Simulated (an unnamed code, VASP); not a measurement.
# One calculation of BP, two programs

```
B P
1.0
     0.01130    2.26572    2.26572
     2.26572    0.01130    2.26572
     2.26572    2.26572    0.01130
B P
1 1
Direct
  0.99978 0.99978 0.99978
  0.75022 0.75022 0.75022
```

Change from the starting cell: equal xy, yz and zx engineering shears of +0.5 %.

Alike in both runs: functional PBEsol; k mesh 8 × 8 × 8; no spin polarisation.

The unnamed code relaxed the structure, and its values are those at the end. VASP's run is a single point on that final structure, the one shown.

```csv
,VASP,unnamed code
version,VASP 6.6.1,unnamed code
potentials or method,"VASP PAW PBE potentials, release 64 (B, P), cutoff 500 eV","all-electron LAPW, scalar-relativistic"
occupations,"gaussian, width 0.01 eV",fixed
```

```csv
,VASP,unnamed code,unnamed code less VASP
gap on the k mesh at the Fermi level (eV),1.12,1.13,+0.007
pressure (GPa),0.1,0.0,-0.17
```

VASP's potentials were made for PBE, not for PBEsol. The unnamed code ran all-electron here, and VASP with PAW potentials.

Run times:

- unnamed code: 21 s of wall time on 1 thread of an Intel Xeon Platinum 8488C (Sapphire Rapids), started by `dft run input.yaml --threads 1 --pin off --max-ram 3072MiB --backend cpu --events-out ev --progress --plain --runs-dir out`.

Each run was timed once on a host shared with other jobs, which can slow it. The unnamed code's time covers its whole relaxation, of 3 steps. The unnamed code was a development build. These times show the scale of the cost.
